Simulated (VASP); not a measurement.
Crystal: CaH4.

```xyz
5
Lattice="-1.9113 1.9113 2.9754 1.9113 -1.9113 2.9754 1.9113 1.9113 -2.9754" Properties=species:S:1:pos:R:3 pbc="T T T"
Ca    0.0000    0.0000    0.0000
H     0.0000    0.0000    2.5919
H     0.0000    0.0000    3.3589
H     1.9113    0.0000    1.4877
H     0.0000    1.9113    1.4877
```

Base run:

| Item | Value |
| --- | --- |
| Program | VASP 6.6.1 |
| Functional | r2SCAN |
| Potentials or basis | VASP PAW PBE potentials, release 64 (Ca_sv, H) |
| Cutoff | 550 eV |
| k mesh | 10 × 10 × 10 |
| Occupations | gaussian, width 0.02 eV |
| Spin | no spin polarisation |

Its results: band gap on the k mesh 1.82 eV (least direct gap 3.10 eV); pressure -0.6 GPa.

Question: The run is repeated on the same cell with these changes: functional from r2SCAN to PBE; cutoff from 550 eV to 500 eV. What comes out?

Answer: Band gap on the k mesh 1.30 eV (least direct gap 2.56 eV); pressure -0.1 GPa.

Caveats: the PAW data sets were made with another functional, which shifts forces and pressure a little (at least some runs).

A k mesh can miss the band edges.

Wall time of the runs with 5 atoms in the input: PBE single point, 1.8 min on one MPI rank of Intel Xeon 8481C; r2SCAN single point, 2.7 min on one MPI rank of Intel Xeon (Emerald Rapids). The times give a sense of scale, and aren't a controlled comparison. The hosts were shared with other jobs, which can slow a run.
